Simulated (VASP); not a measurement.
Pb: single point with PBE

The system is Pb.

```
Pb
1.0
     0.00000    2.53788    2.53788
     2.53788    0.00000    2.53788
     2.53788    2.53788    0.00000
Pb
1
Cartesian
  0.0000 0.0000 0.0000
```

```json
{
 "Program": "VASP 6.6.1",
 "Task": "single point",
 "Functional": "PBE",
 "Potentials or basis": "VASP PAW PBE potentials, release 64 (Pb_d)",
 "Cutoff": "500 eV",
 "k mesh": "6 × 6 × 6",
 "Occupations": "fermi-dirac, width 0.1 eV",
 "Spin": "no spin polarisation",
 "Dipole correction": "no",
 "Further INCAR settings": "ALGO = Normal; EDIFF = 1e-06; NBANDS = 13"
}
```

| Property | Result |
| --- | --- |
| Pressure | 0.2 GPa |
| Band gap on the k mesh | zero (bands 7 and 8 overlap by 8.23 eV) |

Levels at points of the mesh, in eV from the Fermi level:
| k point | band 4 | band 5 | band 6 | band 7 | band 8 | band 9 | band 10 | band 11 |
| --- | --- | --- | --- | --- | --- | --- | --- | --- |
| (0.00, 0.00, 0.00) | -17.00 | -17.00 | -11.37 | 6.74 | 6.74 | 6.74 | 9.60 | 10.30 |
| (0.50, 0.00, 0.00) | -16.89 | -16.89 | -8.16 | -3.95 | 5.07 | 5.07 | 8.72 | 9.08 |
| (0.50, 0.50, 0.00) | -16.86 | -16.86 | -6.92 | -3.09 | 1.86 | 1.86 | 5.07 | 6.32 |

Run time: 12 s on 1 thread of Intel Xeon 8259CL, with other jobs on the host, peak memory 0.15 GiB.

Caveat: spin-orbit coupling is left out, which moves the levels of the heavy elements.
